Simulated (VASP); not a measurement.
Set up this calculation in VASP 6.6.1, as the native input.

* Task: single point
* Functional: PBEsol
* Potentials or basis: VASP PAW PBE potentials, release 64 (C, N)
* Cutoff: 520 eV
* k mesh: 6 × 6 × 6
* Occupations: gaussian, width 0.02 eV
* Spin: no spin polarisation
* Dipole correction: no
* Further INCAR settings: ALGO = Normal; EDIFF = 1e-06; NBANDS = 25

The structure of C3N4 lies in POSCAR:

```
C3N4
1.0
    2.3767023830      1.3721897606      3.3015839282
   -2.3767023830      1.3721897606      3.3015839282
    0.0000000000     -2.7443795212      3.3015839282
C N
3 4
Direct
    0.4903464954      0.4903464954      0.0187952129
    0.4903464954      0.0187952129      0.4903464954
    0.0187952129      0.4903464954      0.4903464954
    0.6605790857      0.1696634491      0.1696634491
    0.1696634491      0.1696634491      0.6605790857
    0.6656048123      0.6656048123      0.6656048123
    0.1696634491      0.6605790857      0.1696634491
```

These files were run (other wordings do the same):

INCAR

```
ALGO = Normal ; EDIFF = 1E-6
ENCUT = 520 ; GGA = PS
ISIF = 2 ; ISMEAR = 0
LASPH = True ; LCHARG = True
LELF = True ; LREAL = False
LVHAR = True ; LWAVE = False
NBANDS = 25 ; NELM = 80
PREC = Accurate ; SIGMA = 0.02
```

KPOINTS

```
k-points
0
Gamma
  6 6 6
```

Potentials or basis: VASP PAW PBE potentials, release 64 (C, N).

Launch:

```bash
$ cat potpaw_PBE.64/C/POTCAR potpaw_PBE.64/N/POTCAR > POTCAR
$ mpirun -np 1 vasp_std > vasp.out
```

It gave:

```yaml
Pressure: 1.1 GPa
Largest_force: 0.098 eV/Å
Band_gap_on_the_k_mesh: 1.20 eV
```

Caveat: the PAW data sets were made with another functional, which shifts forces and pressure a little.

It took 24 s on 1 thread of AMD EPYC 9R45 96-Core Processor (Zen 5) (shared host), peak memory 0.16 GiB.
